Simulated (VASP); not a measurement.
## Zn12HIO12: single point with PBE+D3(BJ)

Zn12HIO12, a slab with vacuum:

```
Zn O I H
1.0
     6.50949    0.00000    0.00000
     0.00000    5.25642    0.00000
     0.00000    0.00000   24.57695
Zn O I H
12 12 1 1
Direct
  0.50000 0.99838 0.32551
  0.00000 0.99838 0.32551
  0.75000 0.49838 0.36374
  0.25000 0.49838 0.36374
  0.75000 0.99838 0.44020
  0.25000 0.99838 0.44020
  0.00028 0.49482 0.47581
  0.49973 0.49484 0.47584
  0.99909 0.99721 0.55803
  0.50073 0.99734 0.55814
  0.25011 0.47091 0.58206
  0.75023 0.45956 0.57949
  0.50000 0.61952 0.32551
  0.00000 0.61952 0.32551
  0.75000 0.11952 0.36374
  0.25000 0.11952 0.36374
  0.75000 0.61952 0.44020
  0.25000 0.61952 0.44020
  0.99991 0.11726 0.47789
  0.50006 0.11727 0.47792
  0.99912 0.61891 0.55416
  0.50102 0.61888 0.55427
  0.24986 0.11182 0.59217
  0.74998 0.11129 0.59336
  0.24028 0.39898 0.69759
  0.23627 0.64646 0.73851
```

```yaml
Program: VASP 6.6.1
Task: single point
Functional: PBE
Dispersion: D3(BJ)
Potentials_or_basis: VASP PAW PBE potentials, release 64 (Zn, O, I, H)
Cutoff: 520 eV
k_mesh: 3 × 3 × 1
Occupations: gaussian, width 0.05 eV
Spin: no spin polarisation
```

```json
{
  "Largest force": "1.711 eV/Å",
  "Band gap on the k mesh": "0.72 eV",
  "Dispersion energy per atom": "-0.168 eV"
}
```

Forces on the atoms (eV/Å):
```
Zn   0.002 -1.328  1.078
Zn  -0.002 -1.328  1.079
Zn   0.000  0.673 -0.850
Zn   0.000  0.672 -0.860
Zn  -0.004 -0.175  0.299
Zn   0.002 -0.164  0.313
Zn   0.000 -0.002  0.016
Zn   0.000  0.000  0.018
Zn   0.003 -0.006 -0.024
Zn   0.001 -0.011 -0.029
Zn  -0.003  0.036  0.043
Zn  -0.002  0.050  0.031
O   -0.002  0.683  0.075
O    0.002  0.683  0.076
O    0.000  0.082 -0.964
O    0.000  0.082 -0.958
O   -0.004  0.060  0.228
O    0.004  0.070  0.227
O    0.000 -0.009  0.028
O    0.001 -0.011  0.030
O    0.003  0.031 -0.010
O    0.000  0.032 -0.011
O   -0.005 -0.045  0.079
O    0.003 -0.068  0.087
I    0.002 -0.006 -0.001
H    0.000  0.001  0.001
```

Levels at points of the mesh, in eV from the valence-band top:
| k point | band 108 | band 109 | band 110 | band 111 | band 112 | band 113 | band 114 | band 115 | band 116 | band 117 |
| --- | --- | --- | --- | --- | --- | --- | --- | --- | --- | --- |
| (0.00, 0.00, 0.00) | -0.65 | -0.51 | -0.35 | -0.17 | 0.00 | 0.72 | 1.85 | 3.05 | 3.40 | 3.46 |

Run time: 86 min on 1 thread of Intel Xeon 8259CL, on a shared host, peak memory 1 GiB.

Caveat: spin-orbit coupling is left out, which moves the levels of the heavy elements.
